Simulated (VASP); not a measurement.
# Si (C2/m) in VASP: a series of runs

The runs below take Si through single point, with LDA.

Program: VASP 6.6.1. These are calculated values, not measurements. Logs are shortened: lines on timing, memory, paths and dates and some standing lists are left out, and cuts for length are marked.

## 1. The cell of the first run

The structure is monoclinic, space group C2/m (No. 12). The conventional cell has a = 13.829 Å, b = 3.846 Å, c = 6.333 Å, α = 90.00°, β = 96.77°, γ = 90.00°. Within 3.1 Å of Si (site symmetry m) lie 4 Si at 2.34 to 2.38 Å. Within 3.1 Å of Si (site symmetry m) lie 4 Si at 2.38 to 2.41 Å. Si (site symmetry m) has 4 Si at 2.32 to 2.34 Å within 3.1 Å. Si (site symmetry m) has 4 Si at 2.32 to 2.41 Å within 3.1 Å.

## 2. Single point, LDA

File INCAR:

```
  PREC = Accurate
  ENCUT = 520
  EDIFF = 1E-6
  ISMEAR = 0
  SIGMA = 0.01
  LREAL = False
  LASPH = True
  NELM = 100
  ALGO = Normal
  ISIF = 2
  LWAVE = False
  LCHARG = False
  NBANDS = 26
```

File KPOINTS:

```
regular mesh
0
Gamma
  10 10 6
```

File POSCAR:

```
Si
1.0
    6.9142654484     -1.9229654150      0.0000000000
    6.9142654484      1.9229654150      0.0000000000
   -0.7468658507      0.0000000000      6.2888139324
Si
8
Direct
    0.0556797228      0.0556797228      0.8739684262
    0.9443202772      0.9443202772      0.1260315738
    0.5592185461      0.5592185461      0.6536006280
    0.4407814539      0.4407814539      0.3463993720
    0.2128499293      0.2128499293      0.0570420224
    0.7871500707      0.7871500707      0.9429579776
    0.7271111791      0.7271111791      0.5858011787
    0.2728888209      0.2728888209      0.4141988213
```

Potentials or basis: VASP PAW LDA potentials, release 64 (Si).

Command:

```console
$ cat potpaw_LDA.64/Si/POTCAR > POTCAR
$ mpirun -np 1 vasp_std > vasp.out
```

OUTCAR:

```text
PREC = Accurate
   ENCUT = 520
   EDIFF = 1E-6
   ISMEAR = 0
   LREAL = False
   LASPH = True
   NELM = 100
   ISIF = 2

 ion  position               nearest neighbor table
   1  0.056  0.056  0.874-   5 2.34   2 2.35   3 2.38   3 2.38
   2  0.944  0.944  0.126-   6 2.34   1 2.35   4 2.38   4 2.38
   3  0.559  0.559  0.654-   1 2.38   1 2.38   4 2.39   7 2.41
   4  0.441  0.441  0.346-   2 2.38   2 2.38   3 2.39   8 2.41
   5  0.213  0.213  0.057-   8 2.32   6 2.33   6 2.33   1 2.34
   6  0.787  0.787  0.943-   7 2.32   5 2.33   5 2.33   2 2.34
   7  0.727  0.727  0.586-   6 2.32   8 2.33   8 2.33   3 2.41
   8  0.273  0.273  0.414-   5 2.32   7 2.33   7 2.33   4 2.41

  LATTYP: Found a base centered monoclinic cell.
 ALAT       =    13.8285308968
 B/A-ratio  =     0.2781156479
 C/A-ratio  =     0.4579667908
 COS(beta)  =    -0.1179322465

  Lattice vectors:

 A1 = (   6.9142654484,  -1.9229654150,   0.0000000000)
 A2 = (   6.9142654484,   1.9229654150,   0.0000000000)
 A3 = (  -0.7468658507,   0.0000000000,   6.2888139324)

Analysis of symmetry for initial positions (statically):
=====================================================================
 Subroutine PRICEL returns:
 Original cell was already a primitive cell.

 Routine SETGRP: Setting up the symmetry group for a
 base centered monoclinic supercell.

 Subroutine GETGRP returns: Found  4 space group operations
 (whereof  4 operations were pure point group operations)
 out of a pool of  4 trial point group operations.

The static configuration has the point symmetry C_2h.

Analysis of symmetry for dynamics (positions and initial velocities):
=====================================================================
 Subroutine PRICEL returns:
 Original cell was already a primitive cell.

 Routine SETGRP: Setting up the symmetry group for a
 base centered monoclinic supercell.

 Subroutine GETGRP returns: Found  4 space group operations
 (whereof  4 operations were pure point group operations)
 out of a pool of  4 trial point group operations.

The dynamic configuration has the point symmetry C_2h.

 Subroutine INISYM returns: Found  4 space group operations
 (whereof  4 operations are pure point group operations),
 and found     1 'primitive' translations

----------------------------------------------------------------------------------------

                                     Primitive cell

  volume of cell :     167.2308

  direct lattice vectors                    reciprocal lattice vectors
     6.914265448 -1.922965415  0.000000000     0.072314262 -0.260015077  0.008588114
     6.914265448  1.922965415  0.000000000     0.072314262  0.260015077  0.008588114
    -0.746865851  0.000000000  6.288813932     0.000000000  0.000000000  0.159012496

  length of vectors
     7.176688838  7.176688838  6.333007917     0.270020274  0.270020274  0.159012496

  position of ions in fractional coordinates (direct lattice)
     0.055679723  0.055679723  0.873968426
     0.944320277  0.944320277  0.126031574
     0.559218546  0.559218546  0.653600628
     0.440781454  0.440781454  0.346399372
     0.212849929  0.212849929  0.057042022
     0.787150071  0.787150071  0.942957978
     0.727111179  0.727111179  0.585801179
     0.272888821  0.272888821  0.414198821

  ion indices of the primitive-cell ions
   primitive index   ion index
                 1           1
                 2           2
                 3           3
                 4           4
                 5           5
                 6           6
                 7           7
                 8           8

----------------------------------------------------------------------------------------

 KPOINTS: regular mesh

Automatic generation of k-mesh.
 Grid dimensions read from file:
 generate k-points for:   10   10    6

 Generating k-lattice:

  Cartesian coordinates                     Fractional coordinates (reciprocal lattice)
     0.007231426 -0.026001508  0.000858811     0.100000000 -0.000000000  0.000000000
     0.007231426  0.026001508  0.000858811    -0.000000000  0.100000000  0.000000000
     0.000000000  0.000000000  0.026502083     0.000000000  0.000000000  0.166666667

  Length of vectors
     0.027002027  0.027002027  0.026502083

  Shift w.r.t. Gamma in fractional coordinates (k-lattice)
     0.000000000  0.000000000  0.000000000

 Subroutine IBZKPT returns following result:
 ===========================================

 Found    172 irreducible k-points:

 Following reciprocal coordinates:
            Coordinates               Weight
  0.000000  0.000000  0.000000      1.000000
  0.100000 -0.000000  0.000000      4.000000
  0.200000 -0.000000  0.000000      4.000000
  0.300000 -0.000000 -0.000000      4.000000
  0.400000 -0.000000  0.000000      4.000000
  0.500000 -0.000000 -0.000000      2.000000
[... 16 lines left out ...]
  0.300000  0.300000  0.000000      2.000000
  0.400000  0.300000 -0.000000      4.000000
 [... further k-points ...]
   k-points           NKPTS =    172   k-points in BZ     NKDIM =    172   number of bands    NBANDS=     26
   number of dos      NEDOS =    301   number of ions     NIONS =      8
   total plane-waves  NPLWV = 139968
   dimension x,y,z NGX =    54 NGY =   54 NGZ =   48
   dimension x,y,z NGXF=   108 NGYF=  108 NGZF=   96
   ions per type =               8
   NGX,Y,Z   is equivalent  to a cutoff of  12.51, 12.51, 12.60 a.u.
   NGXF,Y,Z  is equivalent  to a cutoff of  25.02, 25.02, 25.20 a.u.
 SYSTEM =  unknown system
   PREC   = accura    normal or accurate (medium, high low for compatibility)
   ISTART =      0    job   : 0-new  1-cont  2-samecut
   ICHARG =      2    charge: 1-file 2-atom 10-const
   ISPIN  =      1    spin polarized calculation?
   LNONCOLLINEAR =      F non collinear calculations
   LSORBIT =      F    spin-orbit coupling
   LASPH  =      T    aspherical Exc in radial PAW
   ENCUT  =  520.0 eV  38.22 Ry    6.18 a.u.  13.34 13.34 11.78*2*pi/ulx,y,z
   NELM   =    100;   NELMIN=  2; NELMDL= -5     # of ELM steps
   EDIFF  = 0.1E-05   stopping-criterion for ELM
   LREAL  =      F    real-space projection
   EDIFFG = 0.1E-04   stopping-criterion for IOM
   NSW    =      0    number of steps for IOM
   IBRION =     -1    ionic relax: 0-MD 1-quasi-New 2-CG
   NFREE  =      0    steps in history (QN), initial steepest desc. (CG)
   ISIF   =      2    stress and relaxation
   ISYM   =      2    0-nonsym 1-usesym 2-fastsym
   POTIM  = 0.5000    time-step for ionic-motion
   TEBEG  =    0.0;   TEEND  =   0.0 temperature during run
   PSTRESS=    0.0 pullay stress
   NELECT =      32.0000    total number of electrons
   NUPDOWN=      -1.0000    fix difference up-down
   EMIN   =  10.00;   EMAX   =-10.00  energy-range for DOS
   EFERMI =   0.00;   METHOD = LEGACY
   ISMEAR =     0;   SIGMA  =   0.01  broadening in eV -4-tet -1-fermi 0-gaus
   EFERMI_NEDOS =   21; number of points for ismear=-14 and -15
   IALGO  =     38    algorithm
   IMIX   =      4    mixing-type and parameters
     AMIX     =   0.40;   BMIX     =  1.00
     AMIX_MAG =   1.60;   BMIX_MAG =  1.00
  volume/ion in A,a.u.               =      20.90       141.07
  Fermi-wavevector in a.u.,A,eV,Ry     =   0.943379  1.782727 12.108687  0.889963
  Thomas-Fermi vector in A             =   2.071080
   LORBIT       =      0    0 simple, 1 ext, 2 COOP (PROOUT), +10 PAW based schemes
   GGA     = CA    functional components
   LHFCALC =     F    Hartree Fock is set to
   AEXX    =    0.0000 exact exchange contribution
   IVDW    =     0    specifies the selected vdW correction
   LEPSILON=     F    determine dielectric tensor
   LRPA    =     F    only Hartree local field effects (RPA)
 non-spin polarized calculation
 Gauss-broadening in eV      SIGMA  =   0.01
  energy-cutoff  :      520.00
  volume of cell :      167.23
 maximum number of plane-waves:      4524
 NGX is ok and might be reduce to    54

 number of electron      32.0000000 magnetization

 Free energy of the ion-electron system (eV)
  ---------------------------------------------------
  ext. energy  EPLUGINS =         0.00000000
  ---------------------------------------------------
  free energy    TOTEN  =       -47.06536287 eV

  energy without entropy =      -47.06536287  energy(sigma->0) =      -47.06536287

 E-fermi :   5.6000     XC(G=0):  -9.3705

 val. band max:        5.5274192949   @ k =   0.0000   0.0000   0.0000
 cond. band min:       5.6852532284   @ k =   0.5000   0.5000   0.5000
 fundamental gap:      0.1578339336
 Fermi energy:         5.6000234194

 k-point     1 :       0.0000    0.0000    0.0000
  band No.  band energies     occupation
      1      -6.6454      2.00000
      2      -4.3885      2.00000
      3      -4.1889      2.00000
      4      -3.6264      2.00000
      5      -1.7810      2.00000
      6      -1.2355      2.00000
[... 18 lines left out ...]
     25       9.0585      0.00000
     26       9.0968      0.00000

 k-point     2 :       0.1000   -0.0000    0.0000
  band No.  band energies     occupation
      1      -6.5521      2.00000
      2      -4.4100      2.00000
      3      -4.0006      2.00000
      4      -3.5449      2.00000
      5      -1.8578      2.00000
      6      -1.2069      2.00000
[... 18 lines left out ...]
     25       9.1680      0.00000
     26       9.4993      0.00000

 k-point     3 :       0.2000   -0.0000    0.0000
  band No.  band energies     occupation
      1      -6.2741      2.00000
      2      -4.3241      2.00000
      3      -3.6069      2.00000
      4      -3.3073      2.00000
      5      -2.1207      2.00000
      6      -1.2029      2.00000
[... 572 lines left out ...]
 k-point    23 :       0.3000    0.3000    0.0000
  band No.  band energies     occupation
      1      -6.4431      2.00000
      2      -5.3301      2.00000
      3      -3.6136      2.00000
      4      -3.1199      2.00000
      5      -2.3792      2.00000
      6      -1.0156      2.00000
[... 18 lines left out ...]
     25       8.9646      0.00000
     26       9.5699      0.00000

 k-point    24 :       0.4000    0.3000   -0.0000
  band No.  band energies     occupation
      1      -6.2903      2.00000
      2      -5.3840      2.00000
      3      -3.4898      2.00000
      4      -2.9069      2.00000
      5      -2.4994      2.00000
      6      -1.0405      2.00000
[... 18 lines left out ...]
     25       9.0391      0.00000
     26       9.1174      0.00000

 [... further k-points ...]

------------------------ aborting loop because EDIFF is reached ----------------------------------------

  FORCE on cell =-STRESS in cart. coord.  units (eV):
  Direction    XX          YY          ZZ          XY          YZ          ZX
  --------------------------------------------------------------------------------------
  -------------------------------------------------------------------------------------
  Total       -1.8130227     -1.9408267     -1.9642714      0.0000000      0.0000000     -0.0295652
  in kB      -17.3699096    -18.5943533    -18.8189681      0.0000000      0.0000000     -0.2832530
  external PRESSURE =     -18.2610770 kB  Pullay stress =       0.0000000 kB

 VOLUME and BASIS-vectors are now :
 -----------------------------------------------------------------------------
  energy-cutoff  :      520.00
  volume of cell :      167.23
      direct lattice vectors                 reciprocal lattice vectors
     6.914265448 -1.922965415  0.000000000     0.072314262 -0.260015077  0.008588114
     6.914265448  1.922965415  0.000000000     0.072314262  0.260015077  0.008588114
    -0.746865851  0.000000000  6.288813932     0.000000000  0.000000000  0.159012496

 POSITION                                       TOTAL-FORCE (eV/Angst)
 -----------------------------------------------------------------------------------
      0.11723      0.00000      5.49622        -0.001725      0.000000      0.001084
     12.96443      0.00000      0.79259         0.001725      0.000000     -0.001084
      7.24502      0.00000      4.11037        -0.001442      0.000000     -0.002242
      5.83665      0.00000      2.17844         0.001442      0.000000      0.002242
      2.90080      0.00000      0.35873        -0.001217      0.000000      0.000421
     10.18087      0.00000      5.93009         0.001217      0.000000     -0.000421
      9.61736      0.00000      3.68399         0.000476      0.000000     -0.001590
      3.46430      0.00000      2.60482        -0.000476      0.000000      0.001590
 -----------------------------------------------------------------------------------
    total drift:                               -0.000000     -0.000000     -0.000000

  FREE ENERGIE OF THE ION-ELECTRON SYSTEM (eV)
  ---------------------------------------------------
  free  energy   TOTEN  =       -47.0653628679 eV

  energy  without entropy=      -47.0653628679  energy(sigma->0) =      -47.06536287
```

It took 17 min on 1 thread of Intel Xeon Platinum 8488C (Sapphire Rapids), shared host; peak memory 0.62 GiB.

Results:

- Free energy: -47.0654 eV
- Pressure: -1.8 GPa
- Band gap on the k mesh: 0.16 eV (least direct gap 0.43 eV)

Forces in eV/Å, atoms in the order of the input:
```
Si  -0.002  0.000  0.001
Si   0.002  0.000 -0.001
Si  -0.001  0.000 -0.002
Si   0.001  0.000  0.002
Si  -0.001  0.000  0.000
Si   0.001  0.000  0.000
Si   0.000  0.000 -0.002
Si   0.000  0.000  0.002
```

Stress tensor (GPa, compression positive):
```
-1.74  0.00 -0.03
 0.00 -1.86  0.00
-0.03  0.00 -1.88
```

A k mesh can miss the band edges.

## 3. Single point, LDA

This run uses another cell than the first one, of 20.44 Å³/atom.

File INCAR:

```
ALGO = Normal ; EDIFF = 1E-7
ENCUT = 520 ; GGA = CA
ISIF = 2 ; ISMEAR = 0
LASPH = T ; LCHARG = F
LREAL = F ; LWAVE = F
NBANDS = 26 ; NELM = 100
PREC = Accurate ; SIGMA = 0.01
```

File KPOINTS:

```
k-points
0
Gamma
  10 10 6
```

File POSCAR:

```
Si
1.0
    6.8586134795     -1.9084045204      0.0019555789
    6.8586134795      1.9084045204      0.0019555789
   -0.7390757496      0.0000000000      6.2471364343
Si
8
Direct
    0.0552606046      0.0552606046      0.8732930166
    0.9447393954      0.9447393954      0.1267069834
    0.5589873878      0.5589873878      0.6532364387
    0.4410126122      0.4410126122      0.3467635613
    0.2124950298      0.2124950298      0.0571328847
    0.7875049702      0.7875049702      0.9428671153
    0.7270489240      0.7270489240      0.5856835381
    0.2729510760      0.2729510760      0.4143164619
```

Potentials or basis: VASP PAW LDA potentials, release 64 (Si).

Command:

```console
$ cat potpaw_LDA.64/Si/POTCAR > POTCAR
$ mpirun -np 1 vasp_std > vasp.out
```

It took 31 min on 1 thread of Intel Xeon 8481C, shared host; peak memory 0.61 GiB.

It converged, with:

```
Free energy            : -47.0859 eV
Pressure               : 0.1 GPa
Largest force          : 0.005 eV/Å
Band gap on the k mesh : 0.13 eV (least direct gap 0.41 eV)
```

Forces on the atoms (eV/Å):
```
Si  -0.005  0.000  0.001
Si   0.005  0.000 -0.001
Si  -0.002  0.000 -0.002
Si   0.002  0.000  0.002
Si  -0.003  0.000 -0.001
Si   0.003  0.000  0.001
Si   0.002  0.000 -0.001
Si  -0.002  0.000  0.001
```

Levels at points of the mesh, in eV from the valence-band top:
```
           k point  band 13  band 14  band 15  band 16  band 17  band 18  band 19  band 20
(0.00, 0.00, 0.00)    -0.89    -0.78    -0.38     0.00     0.41     1.39     1.60     1.92
(0.50, 0.00, 0.00)    -3.01    -2.88    -2.27    -1.96     0.67     1.42     1.75     2.47
(0.50, 0.50, 0.00)    -1.46    -1.17    -0.79    -0.43     0.23     1.08     2.08     2.25
(0.00, 0.00, 0.50)    -1.48    -1.36    -1.08    -0.98     0.80     1.19     1.70     2.48
(0.50, 0.00, 0.50)    -2.25    -2.01    -1.80    -1.49     0.89     1.29     1.46     1.61
(0.50, 0.50, 0.50)    -2.17    -1.57    -1.17    -0.80     0.13     1.18     1.24     2.15
```
